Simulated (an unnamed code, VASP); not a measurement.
## Hf2TeW2S in VASP and in the unnamed code

INCAR

```
SYSTEM = Hf2TeW2S
PREC = Accurate
ENCUT = 600
EDIFF = 1E-6
ISMEAR = 0
SIGMA = 0.1
LREAL = .FALSE.
LASPH = .TRUE.
NELM = 80
ALGO = Normal
ISIF = 3
LWAVE = .FALSE.
LCHARG = .FALSE.
GGA = PE
IBRION = 2
NSW = 90
EDIFFG = -0.04
```

File KPOINTS:

```
regular mesh
0
G
  6 6 2
  0 0 0
```

POSCAR

```
Hf2TeW2S
1.0
    4.1112852100      0.0000000000      0.0000000000
   -2.0556426100      3.5604774400      0.0000000000
    0.0000000000      0.0000000000      9.0627062100
Hf Te W S
2 1 2 1
Direct
    0.3333333300      0.6666666700      0.8018371100
    0.6666666700      0.3333333300      0.1981628900
    0.0000000000      0.0000000000      0.0000000000
    0.3333333300      0.6666666700      0.2137937400
    0.6666666700      0.3333333300      0.7862062600
    0.0000000000      0.0000000000      0.5000000000
```

Input for the unnamed code:

```yaml
crystal:
  lattice:
    - [4.11128521, 0.0, 0.0]
    - [-2.05564261, 3.56047744, 0.0]
    - [0.0, 0.0, 9.06270621]
  atoms:
    - { symbol: Hf, position: [0.33333333, 0.66666667, 0.80183711] }
    - { symbol: Hf, position: [0.66666667, 0.33333333, 0.19816289] }
    - { symbol: Te, position: [0.0, 0.0, 0.0] }
    - { symbol: W, position: [0.33333333, 0.66666667, 0.21379374] }
    - { symbol: W, position: [0.66666667, 0.33333333, 0.78620626] }
    - { symbol: S, position: [0.0, 0.0, 0.5] }
basis:
  ecutwfc: 420
kpoints:
  mp_grid: { grid: [6, 6, 2] }
hamiltonian:
  xc: pbe
scf:
  occupations: { method: gaussian, width: 0.1 }
  lower_state_search: "off"
output:
  forces: true
  stress: true
  eigenvalues: true
relax:
  adjacent_minimum: "off"
  f_tol: 0.04
  max_steps: 70
  cell: { stress_tol: 0.4 }
```

Alike in both runs: task relaxation of cell and atoms; functional PBE; k mesh 6 × 6 × 2; occupations gaussian, width 0.1 eV; no spin polarisation.

```csv
,VASP,unnamed code
version,VASP 6.6.1,unnamed code
potentials or method,"VASP PAW PBE potentials, release 64 (Hf_pv, Te, W_sv, S)","scalar-relativistic, plane waves, PAW"
plane-wave cutoff (eV),600,420
valence electrons in the cell,60,102
```

VASP gave:

* gap on the k mesh at the Fermi level, each at its own relaxed structure (eV): none
* relaxed volume (Å³/atom): 19.88
* relaxed length of the cell vector where the two differ most in proportion (Å): 6.411

Q: What did the unnamed code give for the same quantities?

A: gap on the k mesh at the Fermi level, each at its own relaxed structure (eV): none; relaxed volume (Å³/atom): 19.90; relaxed length of the cell vector where the two differ most in proportion (Å): 6.400.

A gap of «none» marks a metal or a gap that the smearing closes. VASP's potentials hold 60 valence electrons a cell and the unnamed code's 102, so a difference there can come from the potentials and not from the codes.

Spin-orbit coupling is off throughout.

Time and hardware:

|  | VASP | unnamed code |
| --- | --- | --- |
| wall time | not given | 8.0 min |
| run on | 1 core | 1 thread |
| processor | Intel Xeon Platinum 8488C (Sapphire Rapids) | Intel Xeon at 2.5 GHz (Skylake/Cascade Lake) |
| launch command | `mpirun -np 1 vasp_std > vasp.out` | `dft run input.yaml --threads 1 --pin off --max-ram 2560MiB --backend cpu --events-out ev --progress --plain --runs-dir out` |

Each time is that of a single run on a host shared with other jobs, which can slow it. The unnamed code's time covers its whole relaxation, of 25 steps. The unnamed code was a development build. These times show the scale of the cost.
